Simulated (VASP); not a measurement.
Here is a VASP 6.6.1 calculation.

Contents of INCAR:

```
PREC = Accurate
ENCUT = 520
EDIFF = 1E-8
ISMEAR = -1
SIGMA = 0.05
LREAL = False
LASPH = True
NELM = 100
ALGO = Normal
ISIF = 2
LWAVE = False
LCHARG = False
GGA = PE
LEFG = True
NBANDS = 19
```

File KPOINTS:

```
Automatic mesh
0
Gamma
  11 11 11
```

POSCAR

```
Ti
1.0
    0.0000000000      2.7820604301      2.7820604301
    2.7820604301      0.0000000000      2.7820604301
    2.7820604301      2.7820604301      0.0000000000
Ti
2
Direct
    0.0000000000      0.0000000000      0.0000000000
    0.2500000000      0.2500000000      0.2500000000
```

Potentials or basis: VASP PAW PBE potentials, release 64 (Ti_sv).

Run with:

```sh
$ cat potpaw_PBE.64/Ti_sv/POTCAR > POTCAR
$ mpirun -np 1 vasp_std > vasp.out
```

**Question.** Estimate the pressure.

**Answer.** 2.4 GPa.

**Question.** Estimate the band gap on the k mesh.

**Answer.** Zero (band 12 reaches 5.95 eV, above the bottom of band 13 at 5.73 eV).

Caveat: without QUAD_EFG the Cq values of the log hold for a quadrupole moment of 1 mb, not for the nuclei.

Time and hardware: the VASP run behind this (2 atoms in its input) took 40 s on one MPI rank of Intel Xeon Platinum 8488C (Sapphire Rapids). The host was shared with other jobs.
